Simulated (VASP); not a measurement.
A run of VASP 6.6.1 is set up as follows.

INCAR

```
  PREC = Accurate
  ENCUT = 600
  EDIFF = 1E-6
  ISMEAR = 0
  SIGMA = 0.01
  LREAL = False
  LASPH = True
  NELM = 120
  ALGO = Normal
  ISIF = 2
  LWAVE = False
  LCHARG = False
  GGA = PE
  IVDW = 12
  NBANDS = 14
  GGA_COMPAT = False
```

File KPOINTS:

```
regular mesh
0
Gamma
  5 5 5
```

The input POSCAR:

```
NaF
1.0
    0.0000000000      2.3200000000      2.3200000000
    2.3200000000      0.0000000000      2.3200000000
    2.3200000000      2.3200000000      0.0000000000
Na F
1 1
Direct
    0.9781996552      0.9539603448      0.0375596552
    0.4716100000      0.5289700000      0.4931600000
```

Potentials or basis: VASP PAW PBE potentials, release 64 (Na_pv, F).

Run with:

```bash
$ cat potpaw_PBE.64/Na_pv/POTCAR potpaw_PBE.64/F/POTCAR > POTCAR
$ mpirun -np 1 vasp_std > vasp.out
```

Problem. What does it give for the dispersion energy per atom?

Solution. -0.173 eV.

Problem. What does it give for the largest force?

Solution. 0.521 eV/Å.

Problem. Estimate the pressure.

Solution. 0.8 GPa.

Stress tensor (GPa, compression positive):
```
-0.39  0.22 -0.32
 0.22  0.65  0.55
-0.32  0.55  2.02
```

Caveat: the k points lie up to 0.47 Å⁻¹ apart.

The PBE+D3(BJ) single point behind this (2 atoms in its input) took 21 s of wall time on one MPI rank of AMD EPYC 7R13 (Zen 3). The host was shared, so the time is rough.
